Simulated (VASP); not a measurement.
Runs of VASP 6.6.1 on P. The structure is that of space group Pmna (No. 53), or close to it. The cells are those of the table. 

| cell | gap on the mesh (eV) | largest force (eV/Å) |
| --- | --- | --- |
| a = 3.547, b = 37.665, c = 4.082 Å, 4 atoms | (b) | 1.20 |
| a = 3.022, b = 32.085, c = 4.437 Å, 4 atoms | 0.72 | 2.05 |
| a = 3.022, b = 32.085, c = 4.082 Å, 4 atoms | 0.23 | 3.12 |
| a = 3.022, b = 32.085, c = 4.614 Å, 4 atoms | 0.87 | 1.92 |
| a = 3.022, b = 32.085, c = 4.259 Å, 4 atoms | (a) | 2.46 |

Alike in all rows: task single point; level PBEsol; potentials or basis VASP PAW PBE potentials, release 64 (P); no spin polarisation; k mesh 8 × 1 × 6; cutoff (eV) 520; smearing gaussian 0.05 eV.

Question: Estimate the missing entries.

Answer: (a) 0.60; (b) none.

Caveats: there is no dipole correction, which matters where the two faces differ; the PAW data sets were made with another functional, which shifts forces and pressure a little.

A k mesh can miss the band edges.

Time and hardware: 5 timed runs behind this (PBEsol single point; inputs of 4 atoms) took 2.4 to 4.2 min of wall time each (median 3.2 min), on one MPI rank of Intel Xeon Platinum 8488C (Sapphire Rapids). Launch command: `mpirun -np 1 vasp_std > vasp.out`. The hosts were shared with other jobs.
